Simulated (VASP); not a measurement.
# CoSi2 in VASP: notebook

Runs on CoSi2. Level: PBE. Tasks: single point.

Program: VASP 6.6.1. These are calculated values, not measurements. Logs are shortened: lines on timing, memory, paths and dates and some standing lists are left out, and cuts for length are marked.

## Step 1: The cell of the first run

The cell holds a wire or tube with vacuum around it, 18 atoms: a = 15.700 Å, b = 16.000 Å, c = 5.227 Å, α = 90.00°, β = 90.00°, γ = 90.00°.

## Step 2: Single point, PBE

The input, INCAR:

```
SYSTEM = CoSi2
ALGO = Normal ; EDIFF = 1E-6
ENCUT = 520 ; GGA = PE
ISIF = 2 ; ISMEAR = 0
LASPH = .True. ; LCHARG = .False.
LREAL = Auto ; LWAVE = .False.
NBANDS = 66 ; NELM = 100
PREC = Accurate ; SIGMA = 0.05
```

The input, KPOINTS:

```
k-points
0
Gamma
  1 1 10
  0 0 0
```

The input, POSCAR:

```
CoSi2
1.0
   15.7000000000      0.0000000000      0.0000000000
    0.0000000000     16.0000000000      0.0000000000
    0.0000000000      0.0000000000      5.2265341409
Co Si
6 12
Direct
    0.5340621019      0.5334198486      0.0000000000
    0.5450814411      0.3728421366      0.5000000000
    0.5465545047      0.7023641216      0.5000000000
    0.3704110902      0.5442439566      0.5000000000
    0.7062415498      0.5456687076      0.5000000000
    0.3663845842      0.3688864647      0.0000000000
    0.2959375438      0.4583021810      0.7503287567
    0.6272759873      0.4627507849      0.7457023916
    0.6253949154      0.6230316380      0.7648832299
    0.6253949154      0.6230316380      0.2351167701
    0.2959375438      0.4583021810      0.2496712433
    0.6272759873      0.4627507849      0.2542976084
    0.4548263670      0.4556766737      0.2548368102
    0.4574767184      0.2997648466      0.2497393871
    0.4620469161      0.6248874778      0.2542953386
    0.4574767184      0.2997648466      0.7502606129
    0.4620469161      0.6248874778      0.7457046614
    0.4548263670      0.4556766737      0.7451631898
```

Potentials or basis: VASP PAW PBE potentials, release 64 (Co, Si).

Started as:

```sh
$ cat potpaw_PBE.64/Co/POTCAR potpaw_PBE.64/Si/POTCAR > POTCAR
$ mpirun -np 1 vasp_std > vasp.out
```

OUTCAR:

```text
SYSTEM = CoSi2
   EDIFF = 1E-6
   ENCUT = 520
   GGA = PE
   ISIF = 2
   ISMEAR = 0
   LASPH = .True.
   LREAL = Auto
   NELM = 100
   PREC = Accurate

 ion  position               nearest neighbor table
   1  0.534  0.533  0.000-  13 2.21  18 2.21  17 2.28  15 2.28   8 2.28  12 2.28  10 2.37   9 2.37

   2  0.545  0.373  0.500-  14 2.23  16 2.23   8 2.32  12 2.32  13 2.33  18 2.33
   3  0.547  0.702  0.500-  15 2.22  17 2.22   9 2.25  10 2.25
   4  0.370  0.544  0.500-   7 2.23  11 2.23  15 2.32  17 2.32  13 2.33  18 2.33
   5  0.706  0.546  0.500-   8 2.22  12 2.22  10 2.25   9 2.25
   6  0.366  0.369  0.000-  14 2.23  16 2.23   7 2.23  11 2.23  13 2.37  18 2.37
   7  0.296  0.458  0.750-   4 2.23   6 2.23  18 2.50  11 2.61  11 2.62
   8  0.627  0.463  0.746-   5 2.22   1 2.28   2 2.32   9 2.57  12 2.57  12 2.66  18 2.71
   9  0.625  0.623  0.765-   5 2.25   3 2.25   1 2.37  10 2.46   8 2.57  17 2.57  10 2.77
  10  0.625  0.623  0.235-   5 2.25   3 2.25   1 2.37   9 2.46  12 2.57  15 2.57   9 2.77
  11  0.296  0.458  0.250-   4 2.23   6 2.23  13 2.50   7 2.61   7 2.62
  12  0.627  0.463  0.254-   5 2.22   1 2.28   2 2.32  10 2.57   8 2.57   8 2.66  13 2.71
  13  0.455  0.456  0.255-   1 2.21   2 2.33   4 2.33   6 2.37  11 2.50  14 2.50  18 2.56  18 2.66
                            15 2.71  12 2.71
  14  0.457  0.300  0.250-   2 2.23   6 2.23  13 2.50  16 2.61  16 2.62
  15  0.462  0.625  0.254-   3 2.22   1 2.28   4 2.32  10 2.57  17 2.57  17 2.66  13 2.71
  16  0.457  0.300  0.750-   2 2.23   6 2.23  18 2.50  14 2.61  14 2.62
  17  0.462  0.625  0.746-   3 2.22   1 2.28   4 2.32   9 2.57  15 2.57  15 2.66  18 2.71
  18  0.455  0.456  0.745-   1 2.21   2 2.33   4 2.33   6 2.37   7 2.50  16 2.50  13 2.56  13 2.66
                            17 2.71   8 2.71

  LATTYP: Found a simple orthorhombic cell.
 ALAT       =     5.2265341409
 B/A-ratio  =     3.0039026967
 C/A-ratio  =     3.0613021112

  Lattice vectors:

 A1 = (   0.0000000000,   0.0000000000,   5.2265341409)
 A2 = (  15.7000000000,   0.0000000000,   0.0000000000)
 A3 = (   0.0000000000,  16.0000000000,   0.0000000000)

Analysis of symmetry for initial positions (statically):
=====================================================================
 Subroutine PRICEL returns:
 Original cell was already a primitive cell.

 Routine SETGRP: Setting up the symmetry group for a
 simple orthorhombic supercell.

 Subroutine GETGRP returns: Found  2 space group operations
 (whereof  2 operations were pure point group operations)
 out of a pool of  8 trial point group operations.

The static configuration has the point symmetry C_1h.

Analysis of symmetry for dynamics (positions and initial velocities):
=====================================================================
 Subroutine PRICEL returns:
 Original cell was already a primitive cell.

 Routine SETGRP: Setting up the symmetry group for a
 simple orthorhombic supercell.

 Subroutine GETGRP returns: Found  2 space group operations
 (whereof  2 operations were pure point group operations)
 out of a pool of  8 trial point group operations.

The dynamic configuration has the point symmetry C_1h.

 Subroutine INISYM returns: Found  2 space group operations
 (whereof  2 operations are pure point group operations),
 and found     1 'primitive' translations

----------------------------------------------------------------------------------------

                                     Primitive cell

  volume of cell :    1312.9054

  direct lattice vectors                    reciprocal lattice vectors
    15.700000000  0.000000000  0.000000000     0.063694268  0.000000000  0.000000000
     0.000000000 16.000000000  0.000000000     0.000000000  0.062500000  0.000000000
     0.000000000  0.000000000  5.226534141     0.000000000  0.000000000  0.191331382

  length of vectors
    15.700000000 16.000000000  5.226534141     0.063694268  0.062500000  0.191331382

  position of ions in fractional coordinates (direct lattice)
     0.534062102  0.533419849  0.000000000
     0.545081441  0.372842137  0.500000000
     0.546554505  0.702364122  0.500000000
     0.370411090  0.544243957  0.500000000
     0.706241550  0.545668708  0.500000000
     0.366384584  0.368886465  0.000000000
[... 10 lines left out ...]
     0.462046916  0.624887478  0.745704661
     0.454826367  0.455676674  0.745163190

  ion indices of the primitive-cell ions
   primitive index   ion index
                 1           1
                 2           2
                 3           3
                 4           4
                 5           5
                 6           6
[... 10 lines left out ...]
                17          17
                18          18

----------------------------------------------------------------------------------------

 KPOINTS: k-points

Automatic generation of k-mesh.
 Grid dimensions read from file:
 generate k-points for:    1    1   10

 Generating k-lattice:

  Cartesian coordinates                     Fractional coordinates (reciprocal lattice)
     0.063694268  0.000000000  0.000000000     1.000000000  0.000000000  0.000000000
     0.000000000  0.062500000  0.000000000     0.000000000  1.000000000  0.000000000
     0.000000000  0.000000000  0.019133138     0.000000000  0.000000000  0.100000000

  Length of vectors
     0.063694268  0.062500000  0.019133138

  Shift w.r.t. Gamma in fractional coordinates (k-lattice)
     0.000000000  0.000000000  0.000000000

 Subroutine IBZKPT returns following result:
 ===========================================

 Found      6 irreducible k-points:

 Following reciprocal coordinates:
            Coordinates               Weight
  0.000000  0.000000  0.000000      1.000000
  0.000000  0.000000  0.100000      2.000000
  0.000000  0.000000  0.200000      2.000000
  0.000000  0.000000  0.300000      2.000000
  0.000000  0.000000  0.400000      2.000000
  0.000000  0.000000  0.500000      1.000000
   k-points           NKPTS =      6   k-points in BZ     NKDIM =      6   number of bands    NBANDS=     66
   number of dos      NEDOS =    301   number of ions     NIONS =     18
   total plane-waves  NPLWV = 576000
   dimension x,y,z NGX =   120 NGY =  120 NGZ =   40
   dimension x,y,z NGXF=   240 NGYF=  240 NGZF=   80
   ions per type =               6  12
   NGX,Y,Z   is equivalent  to a cutoff of  12.71, 12.47, 12.72 a.u.
   NGXF,Y,Z  is equivalent  to a cutoff of  25.41, 24.94, 25.45 a.u.
 SYSTEM =  CoSi2
   PREC   = accura    normal or accurate (medium, high low for compatibility)
   ISTART =      0    job   : 0-new  1-cont  2-samecut
   ICHARG =      2    charge: 1-file 2-atom 10-const
   ISPIN  =      1    spin polarized calculation?
   LNONCOLLINEAR =      F non collinear calculations
   LSORBIT =      F    spin-orbit coupling
   LASPH  =      T    aspherical Exc in radial PAW
   ENCUT  =  520.0 eV  38.22 Ry    6.18 a.u.  29.19 29.75  9.72*2*pi/ulx,y,z
   NELM   =    100;   NELMIN=  2; NELMDL= -5     # of ELM steps
   EDIFF  = 0.1E-05   stopping-criterion for ELM
   LREAL  =      T    real-space projection
   EDIFFG = 0.1E-04   stopping-criterion for IOM
   NSW    =      0    number of steps for IOM
   IBRION =     -1    ionic relax: 0-MD 1-quasi-New 2-CG
   NFREE  =      0    steps in history (QN), initial steepest desc. (CG)
   ISIF   =      2    stress and relaxation
   ISYM   =      2    0-nonsym 1-usesym 2-fastsym
   POTIM  = 0.5000    time-step for ionic-motion
   TEBEG  =    0.0;   TEEND  =   0.0 temperature during run
   PSTRESS=    0.0 pullay stress
   NELECT =     102.0000    total number of electrons
   NUPDOWN=      -1.0000    fix difference up-down
   EMIN   =  10.00;   EMAX   =-10.00  energy-range for DOS
   EFERMI =   0.00;   METHOD = LEGACY
   ISMEAR =     0;   SIGMA  =   0.05  broadening in eV -4-tet -1-fermi 0-gaus
   EFERMI_NEDOS =   21; number of points for ismear=-14 and -15
   IALGO  =     38    algorithm
   IMIX   =      4    mixing-type and parameters
     AMIX     =   0.40;   BMIX     =  1.00
     AMIX_MAG =   1.60;   BMIX_MAG =  1.00
  volume/ion in A,a.u.               =      72.94       492.22
  Fermi-wavevector in a.u.,A,eV,Ry     =   0.698549  1.320067  6.639251  0.487971
  Thomas-Fermi vector in A             =   1.782184
   LORBIT       =      0    0 simple, 1 ext, 2 COOP (PROOUT), +10 PAW based schemes
   GGA     = PE    functional components
   LHFCALC =     F    Hartree Fock is set to
   AEXX    =    0.0000 exact exchange contribution
   IVDW    =     0    specifies the selected vdW correction
   LEPSILON=     F    determine dielectric tensor
   LRPA    =     F    only Hartree local field effects (RPA)
 non-spin polarized calculation
 Gauss-broadening in eV      SIGMA  =   0.05
  energy-cutoff  :      520.00
  volume of cell :     1312.91
 maximum number of plane-waves:     35369
 NGX is ok and might be reduce to   120

 number of electron     102.0000001 magnetization

 Free energy of the ion-electron system (eV)
  ---------------------------------------------------
  ext. energy  EPLUGINS =         0.00000000
  ---------------------------------------------------
  free energy    TOTEN  =       -99.90437511 eV

  energy without entropy =      -99.89493932  energy(sigma->0) =      -99.89965722

 E-fermi :  -1.9089     XC(G=0):  -3.1878

 val. band max:       -1.9857272542   @ k =   0.0000   0.0000   0.1000
 cond. band min:      -1.9085726223   @ k =   0.0000   0.0000   0.0000
 fundamental gap:      0.0771546319
 Fermi energy:        -1.9089154697

 k-point     1 :       0.0000    0.0000    0.0000
  band No.  band energies     occupation
      1     -14.2030      2.00000
      2     -12.9100      2.00000
      3     -11.8528      2.00000
      4     -10.9446      2.00000
      5     -10.5994      2.00000
      6     -10.0729      2.00000
[... 55 lines left out ...]
     62       0.5428      0.00000
     63       0.7342      0.00000

 k-point     2 :       0.0000    0.0000    0.1000
  band No.  band energies     occupation
      1     -14.1516      2.00000
      2     -12.8608      2.00000
      3     -11.8065      2.00000
      4     -10.8990      2.00000
      5     -10.5914      2.00000
      6     -10.3879      2.00000
[... 55 lines left out ...]
     62       0.4112      0.00000
     63       0.7496      0.00000

 k-point     3 :       0.0000    0.0000    0.2000
  band No.  band energies     occupation
      1     -13.9977      2.00000
      2     -12.7141      2.00000
      3     -11.6693      2.00000
      4     -11.1110      2.00000
      5     -10.7632      2.00000
      6     -10.3900      2.00000
[... 55 lines left out ...]
     62       0.5017      0.00000
     63       0.5634      0.00000

 k-point     4 :       0.0000    0.0000    0.3000
  band No.  band energies     occupation
      1     -13.7429      2.00000
      2     -12.4733      2.00000
      3     -11.7748      2.00000
      4     -11.4484      2.00000
      5     -10.6088      2.00000
      6     -10.5400      2.00000
[... 55 lines left out ...]
     62       0.4056      0.00000
     63       0.5913      0.00000

 k-point     5 :       0.0000    0.0000    0.4000
  band No.  band energies     occupation
      1     -13.3900      2.00000
      2     -12.4091      2.00000
      3     -12.1182      2.00000
      4     -11.1802      2.00000
      5     -11.1711      2.00000
      6     -10.2430      2.00000
[... 55 lines left out ...]
     62       0.2123      0.00000
     63       0.3703      0.00000

 k-point     6 :       0.0000    0.0000    0.5000
  band No.  band energies     occupation
      1     -12.9857      2.00000
      2     -12.8933      2.00000
      3     -11.7676      2.00000
      4     -11.6217      2.00000
      5     -10.9880      2.00000
      6     -10.2685      2.00000
[... 55 lines left out ...]
     62       0.2092      0.00000
     63       0.2989      0.00000
 [bands above 63 left out]

------------------------ aborting loop because EDIFF is reached ----------------------------------------

  FORCE on cell =-STRESS in cart. coord.  units (eV):
  Direction    XX          YY          ZZ          XY          YZ          ZX
  --------------------------------------------------------------------------------------
  -------------------------------------------------------------------------------------
  Total        0.2486071      0.2708871     -0.0912478      0.0827489      0.0000000      0.0000000
  in kB        0.3033826      0.3305715     -0.1113524      0.1009809      0.0000000      0.0000000
  external PRESSURE =       0.1742006 kB  Pullay stress =       0.0000000 kB

 VOLUME and BASIS-vectors are now :
 -----------------------------------------------------------------------------
  energy-cutoff  :      520.00
  volume of cell :     1312.91
      direct lattice vectors                 reciprocal lattice vectors
    15.700000000  0.000000000  0.000000000     0.063694268  0.000000000  0.000000000
     0.000000000 16.000000000  0.000000000     0.000000000  0.062500000  0.000000000
     0.000000000  0.000000000  5.226534141     0.000000000  0.000000000  0.191331382

 POSITION                                       TOTAL-FORCE (eV/Angst)
 -----------------------------------------------------------------------------------
      8.38477      8.53472      0.00000        -0.010631     -0.009456      0.000000
      8.55778      5.96547      2.61327         0.018175      0.016512      0.000000
      8.58091     11.23783      2.61327        -0.006390      0.054697      0.000000
      5.81545      8.70790      2.61327         0.015432      0.019581      0.000000
     11.08799      8.73070      2.61327         0.054014     -0.006457      0.000000
      5.75224      5.90218      0.00000        -0.007239     -0.006443      0.000000
[... 10 lines left out ...]
      7.25414      9.99820      3.89745         0.012463     -0.006568      0.019815
      7.14077      7.29083      3.89462        -0.009768     -0.010274     -0.009706
 -----------------------------------------------------------------------------------
    total drift:                                0.005430     -0.010340      0.000000

  FREE ENERGIE OF THE ION-ELECTRON SYSTEM (eV)
  ---------------------------------------------------
  free  energy   TOTEN  =       -99.9043751146 eV

  energy  without entropy=      -99.8949393246  energy(sigma->0) =      -99.89965722
```

Run time: 25 min. Hardware: 1 thread of Intel Xeon Platinum 8488C (Sapphire Rapids), shared host; peak memory 1.1 GiB.

Results:

```
Free energy            : -99.9044 eV
Largest force          : 0.055 eV/Å
Band gap on the k mesh : zero (bands 51 and 52 overlap by 0.35 eV)
```

Forces on the atoms (eV/Å):
```
Co  -0.011 -0.009  0.000
Co   0.018  0.017  0.000
Co  -0.006  0.055  0.000
Co   0.015  0.020  0.000
Co   0.054 -0.006  0.000
Co  -0.007 -0.006  0.000
Si  -0.028  0.003 -0.007
Si  -0.004  0.013  0.018
Si  -0.004 -0.004  0.023
Si  -0.004 -0.004 -0.023
Si  -0.028  0.003  0.007
Si  -0.004  0.013 -0.018
Si  -0.010 -0.010  0.010
Si   0.002 -0.029  0.008
Si   0.012 -0.007 -0.020
Si   0.002 -0.029 -0.008
Si   0.012 -0.007  0.020
Si  -0.010 -0.010 -0.010
```

Spin polarisation is off, so any magnetic state and its effect on volume and gap are missing.

## Step 3: Single point, PBE

This run uses another cell than the first one.

The input, INCAR:

```
SYSTEM = CoSi2
ALGO     = Normal         ! electronic algorithm
EDIFF    = 1E-7           ! SCF threshold, eV
ENCUT    = 520            ! plane-wave cutoff, eV
GGA      = PE             ! functional
ISIF     = 2              ! what is computed and relaxed
ISMEAR   = 0              ! smearing method
LASPH    = .TRUE.         ! aspherical terms in the spheres
LCHARG   = .TRUE.         ! write CHGCAR
LELF     = .TRUE.         ! ELF
LREAL    = Auto         
LVHAR    = .TRUE.       
LWAVE    = .FALSE.        ! write WAVECAR
NBANDS   = 66             ! bands
NELM     = 60             ! most SCF steps
PREC     = Accurate       ! precision mode
SIGMA    = 0.05           ! smearing width, eV
```

The input, KPOINTS:

```
k-points
0
G
  1 1 10
  0 0 0
```

The input, POSCAR:

```
CoSi2
1.0
   15.7000000000      0.0000000000      0.0000000000
    0.0000000000     16.0000000000      0.0000000000
    0.0000000000      0.0000000000      5.3598438608
Co Si
6 12
Direct
    0.5426739161      0.5418737802      0.0000000000
    0.5426739161      0.3743786595      0.5000000000
    0.5426739161      0.7093689008      0.5000000000
    0.3719782517      0.5418737802      0.5000000000
    0.7133695804      0.5418737802      0.5000000000
    0.3719782517      0.3743786595      0.0000000000
    0.2866304196      0.4581262198      0.7500000000
    0.6280217483      0.4581262198      0.7500000000
    0.6280217483      0.6256213405      0.7500000000
    0.6280217483      0.6256213405      0.2500000000
    0.2866304196      0.4581262198      0.2500000000
    0.6280217483      0.4581262198      0.2500000000
    0.4573260839      0.4581262198      0.2500000000
    0.4573260839      0.2906310992      0.2500000000
    0.4573260839      0.6256213405      0.2500000000
    0.4573260839      0.2906310992      0.7500000000
    0.4573260839      0.6256213405      0.7500000000
    0.4573260839      0.4581262198      0.7500000000
```

Potentials or basis: VASP PAW PBE potentials, release 64 (Co, Si).

Started as:

```sh
$ cat potpaw_PBE.64/Co/POTCAR potpaw_PBE.64/Si/POTCAR > POTCAR
$ mpirun -np 1 vasp_std > vasp.out
```

Run time: 28 min. Hardware: 1 thread of Intel Xeon Platinum 8488C (Sapphire Rapids), shared host; peak memory 1.2 GiB.

Results (log left out):

| Quantity | Value |
| --- | --- |
| Free energy | -99.0095 eV |
| Largest force | 1.228 eV/Å |
| Band gap on the k mesh | zero (bands 51 and 52 overlap by 0.32 eV) |

Forces in eV/Å, atoms in the order of the input:
```
Co  -0.311 -0.313  0.000
Co  -0.168 -0.141  0.000
Co   0.062 -1.226  0.000
Co  -0.139 -0.170  0.000
Co  -1.225  0.059  0.000
Co  -0.250 -0.252  0.000
Si   1.009 -0.026 -0.097
Si   0.006  0.396 -0.362
Si  -0.163 -0.161 -0.341
Si  -0.163 -0.161  0.341
Si   1.009 -0.026  0.097
Si   0.006  0.396  0.362
Si  -0.208 -0.208  0.243
Si  -0.024  1.010  0.097
Si   0.396  0.010  0.362
Si  -0.024  1.010 -0.097
Si   0.396  0.010 -0.362
Si  -0.208 -0.208 -0.243
```

Levels at points of the mesh, in eV from the Fermi level:
| k point | band 49 | band 50 | band 51 | band 52 | band 53 | band 54 |
| --- | --- | --- | --- | --- | --- | --- |
| (0.00, 0.00, 0.00) | -0.34 | -0.23 | -0.22 | -0.02 | 0.01 | 0.12 |
| (0.00, 0.00, 0.50) | -0.34 | 0.07 | 0.30 | 0.32 | 0.36 | 0.50 |

Spin polarisation is off, so any magnetic state and its effect on volume and gap are missing.

The gap in the log of VASP goes by the Fermi energy; the results here count the filled bands.